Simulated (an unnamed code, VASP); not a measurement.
## One calculation of NbTe2, two programs

INCAR

```
SYSTEM = NbTe2
  PREC = Accurate
  ENCUT = 400
  EDIFF = 1E-6
  ISMEAR = 0
  SIGMA = 0.1
  LREAL = .False.
  LASPH = .True.
  NELM = 120
  ALGO = Normal
  ISIF = 2
  LWAVE = .False.
  LCHARG = .False.
  LDIPOL = .True.
  IDIPOL = 3
  DIPOL = 0.5 0.5 0.526
  GGA = PE
  IVDW = 12
  NBANDS = 20
  GGA_COMPAT = .False.
  NELMDL = -8
```

Contents of KPOINTS:

```
regular mesh
0
Gamma
  9 9 1
  0 0 0
```

File POSCAR:

```
NbTe2
1.0
    3.6744287316      0.0000000000      0.0000000000
   -1.8372143658      3.1821486259      0.0000000000
    0.0000000000      0.0000000000     24.4404067438
Nb Te
1 2
Direct
   -0.3333333333      0.3333333333      0.5263417453
    0.0000000000      1.0000000000      0.6031162615
    0.3333333333      0.6666666667      0.4495672291
```

Input for the unnamed code:

```yaml
crystal:
  lattice:
    - [3.6744287329, 0.0, 0.0]
    - [-1.8372143664, 3.1821486271, 0.0]
    - [0.0, 0.0, 24.4404068512]
  atoms:
    - { symbol: Nb, position: [-0.3333333333, 0.3333333333, 0.5263417472] }
    - { symbol: Te, position: [0.0, 1.0, 0.6031162632] }
    - { symbol: Te, position: [0.3333333333, 0.6666666667, 0.4495672312] }
basis:
  ecutwfc: 420
kpoints:
  mp_grid: { grid: [9, 9, 1] }
hamiltonian:
  xc: pbe
  pseudopotentials: { kind: paw, paw: { folder: soft_1 } }
  dispersion: d3bj
scf:
  occupations: { method: gaussian, width: 0.1 }
output:
  forces: true
  eigenvalues: true
efield:
  axis: 3
  dipole_correction: true
  ramp_width: 0.04
```

Alike in both runs: task single point; functional PBE; dispersion D3(BJ); k mesh 9 × 9 × 1; occupations gaussian, width 0.1 eV; no spin polarisation.

|  | VASP | unnamed code |
| --- | --- | --- |
| version | VASP 6.6.1 | unnamed code |
| potentials or method | VASP PAW PBE potentials, release 64 (Nb_sv, Te) | scalar-relativistic, plane waves, PAW |
| plane-wave cutoff (eV) | 400 | 420 |
| valence electrons in the cell | 25 | 45 |

```tsv
	VASP	unnamed code	unnamed code less VASP
gap on the k mesh at the Fermi level (eV)	none	none	-
rms of the force components (eV/Å)	0.169	0.169	-0.0005
```

Atom by atom the forces differ by 0.000 eV/Å (rms over components). A gap of «none» marks a metal or a gap that the smearing closes. VASP's potentials hold 25 valence electrons a cell and the unnamed code's 45, so a difference there can come from the potentials and not from the codes.

Spin-orbit coupling is off throughout.

Cost of the runs:

|  | unnamed code | VASP |
| --- | --- | --- |
| wall time | 4.5 s | not given |
| run on | 2 threads | 1 core |
| processor | Arm Neoverse V1 | Intel Xeon Platinum 8375C (Ice Lake) |
| launch command | `dft run input.yaml --threads 2 --pin off --max-ram 6144MiB --backend cpu --events-out ev --progress --plain --runs-dir out` | `mpirun -np 1 vasp_std > vasp.out` |

Each run was timed once on a shared host, so it is rough. A run may also have computed things that aren't shown. The unnamed code was a development build. These times show the scale of the cost.
